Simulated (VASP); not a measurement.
KI:

```
K I
1.0
     0.00000    3.52455    3.52455
     3.52455    0.00000    3.52455
     3.52455    3.52455    0.00000
K I
1 1
Direct
  0.00000 0.00000 0.00000
  0.50000 0.50000 0.50000
```

Base run:

- Program: VASP 6.6.1
- Functional: PBE
- Potentials or basis: VASP PAW PBE potentials, release 64 (K_sv, I)
- Cutoff: 520 eV
- k mesh: 8 × 8 × 8
- Occupations: fermi-dirac, width 0.01 eV
- Spin: no spin polarisation

Its results: band gap on the k mesh 3.98 eV; pressure 0.7 GPa.

Task: The run is repeated on the same cell with these changes: k mesh from 8 × 8 × 8, through Γ to 8 × 8 × 8, shifted; further incar settings from ALGO = Normal; EDIFF = 1e-06; NBANDS = 15 to ALGO = Normal; EDIFF = 1e-06; NBANDS = 15; ISYM = 0. What comes out?

Result: Band gap on the k mesh 4.10 eV; pressure 0.7 GPa.

Caveats: spin-orbit coupling is left out, which moves the levels of the heavy elements; a shifted mesh leaves out Γ, where band edges can lie (at least some runs).

A k mesh can miss the band edges.

Timing: of two timed runs behind this (PBE single point; inputs of 2 atoms), the shorter needed 38 s of wall time and the longer 17 min, on one MPI rank of Intel Xeon Platinum 8488C (Sapphire Rapids). Launch command: `mpirun -np 1 vasp_std > vasp.out`. The hosts were shared with other jobs, which can slow a run.
